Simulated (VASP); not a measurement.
Runs of VASP 6.6.1 on HfGe. The structure is that of space group F-43m (No. 216), or close to it. The cells are those of the table. 

```tsv
task	cell	gap on the mesh (eV)	pressure (GPa)
relaxation of cell and atoms	relaxed from a = 4.257 Å, angles 60.0°, 2 atoms	0.07	0.0
single point	a = 4.258 Å, angles 60.0°, 2 atoms	0.08	-0.3
single point	a = 3.820 Å, angles 60.0°, 2 atoms	(a)	40.6
single point	a = 4.257 Å, angles 60.0°, 2 atoms	0.08	-0.3
```

Alike in all rows: level PBEsol; potentials or basis VASP PAW PBE potentials, release 64 (Hf_pv, Ge_d); no spin polarisation; k mesh 10 × 10 × 10; cutoff (eV) 500; smearing gaussian 0.01 eV.

Fill in the values left out.

(a) none.

Caveats: the PAW data sets were made with another functional, which shifts forces and pressure a little; spin-orbit coupling is left out, which moves the levels of the heavy elements; the cell stands under pressure (at least some runs).

A k mesh can miss the band edges, and the runs leave out spin-orbit coupling on Ge, Hf.

Wall time of the runs with 2 atoms in the input: PBEsol single point (3 runs), 26 to 37 s each; PBEsol cell relaxation, 50 s. They ran on one MPI rank of Intel Xeon (Emerald Rapids) or Intel Xeon 8481C. Each time covers all that its run computed. The hosts were shared, so the times are rough.
